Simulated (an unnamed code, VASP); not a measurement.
## Sb: VASP beside the unnamed code

```
CELL_PARAMETERS angstrom
5.31467 0.00000 0.00000
-2.65733 4.60264 0.00000
0.00000 0.00000 3.17052
ATOMIC_POSITIONS crystal
Sb 0.00000 0.00000 0.00000
Sb 0.33333 0.66667 0.50000
Sb 0.66667 0.33333 0.50000
```

Alike in both runs: functional LDA; k mesh 7 × 7 × 10; occupations fermi-dirac, width 0.1 eV; no spin polarisation.

The unnamed code relaxed the structure, and its values are those at the end. VASP's run is a single point on that final structure, the one shown.

|  | VASP | unnamed code |
| --- | --- | --- |
| version | VASP 6.6.1 | unnamed code |
| potentials or method | VASP PAW LDA potentials, release 64 (Sb), cutoff 520 eV | plane waves (420 eV) with PAW, scalar-relativistic |
| valence electrons in the cell | 15 | 45 |

The unnamed code gave:

```
pressure (GPa) : 0.0
```

Question: Estimate VASP's values.

Answer: Pressure (GPa): 0.1.

LDA's correlation is that of Perdew and Zunger in VASP and of Perdew and Wang (1992) in the unnamed code. VASP's potentials hold 15 valence electrons a cell and the unnamed code's 45, so a difference there can come from the potentials and not from the codes.

Neither program's run includes spin-orbit coupling.

How long it took:

- unnamed code: 22 s of wall time on 2 threads of an Arm Neoverse V1, started by `dft run input.yaml --threads 2 --pin off --max-ram 5120MiB --backend cpu --events-out ev --progress --plain --runs-dir out`.

Each time is that of a single run on a shared host, so it is rough. The unnamed code's time covers its whole relaxation, of 6 steps. The unnamed code was a development build.
